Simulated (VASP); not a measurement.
A run of VASP 6.6.1 is set up as follows.

File INCAR:

```
PREC = Accurate ; ENCUT = 520
EDIFF = 1E-6 ; ISMEAR = -1
SIGMA = 0.02 ; LREAL = Auto
LASPH = True ; NELM = 150
ALGO = Normal ; ISIF = 2
LWAVE = False ; LCHARG = True
ISPIN = 2 ; MAGMOM = 0 0 0 0 0 0 0 0 0 0 0 0 0 0 0 0 0
LORBIT = 11 ; LMAXMIX = 4
GGA = PS ; LELF = True
LVHAR = True ; NBANDS = 89
```

Contents of KPOINTS:

```
Automatic mesh
0
Gamma
  2 2 2
```

Contents of POSCAR:

```
Cu8O9
1.0
    4.6837000000     -3.4226000000      0.0000000000
    4.6837000000      3.4226000000      0.0000000000
   -0.8500270000      0.0000000000      5.0578690000
Cu O
8 9
Direct
   -0.0274587673      0.2120083045      0.0034994975
    0.2232969046     -0.0479004308      0.5444585457
    0.0114515125      0.7345567541     -0.0219064590
    0.2081025757      0.4761444153      0.5259922707
    0.4347511721      0.3260326540      0.0236265510
    0.7583946520      0.0341207082      0.5042242098
    0.4853355549      0.8013526180      0.0465413398
    0.7856655771      0.4940159540      0.4602728936
    0.2246061288      0.1605904682      0.2901617262
    0.1379330121      0.3701249130      0.8357274576
    0.3113228176      0.6439938864      0.2388357627
    0.2402809720      0.7463874407      0.7673389722
    0.7282192781      0.2316961670      0.2254704501
    0.7139810679      0.3169729455      0.7347758513
    0.7832847775      0.7503565943      0.2363643661
    0.8007815242      0.7535075220      0.6937704397
    0.4937792648      0.0331353099      0.8242206352
```

Potentials or basis: VASP PAW PBE potentials, release 64 (Cu, O).

Run with:

```bash
$ cat potpaw_PBE.64/Cu/POTCAR potpaw_PBE.64/O/POTCAR > POTCAR
$ mpirun -np 1 vasp_std > vasp.out
```

Question: Predict the net moment.

Answer: -0.01 μB per cell.

Question: Predict the band gap on the k mesh.

Answer: Zero (filled and empty bands overlap).

Question: Estimate the largest force.

Answer: 2.884 eV/Å.

Stress tensor (GPa, compression positive):
```
11.14 -2.42  0.24
-2.42 13.61 -2.19
 0.24 -2.19  8.20
```

Caveat: the k points lie up to 0.62 Å⁻¹ apart; the PAW data sets were made with another functional, which shifts forces and pressure a little; semilocal functionals often make such compounds metallic where correlation or magnetic order opens a gap, which also shifts bond lengths. With open d or f shells a metallic result of PBEsol can be an artefact of self-interaction; +U or a hybrid may open a gap.

Run time: the PBEsol single point behind this (17 atoms in its input) needed 17 min on one MPI rank of Intel Xeon Platinum 8259CL (Skylake/Cascade Lake). The host was shared with other jobs.
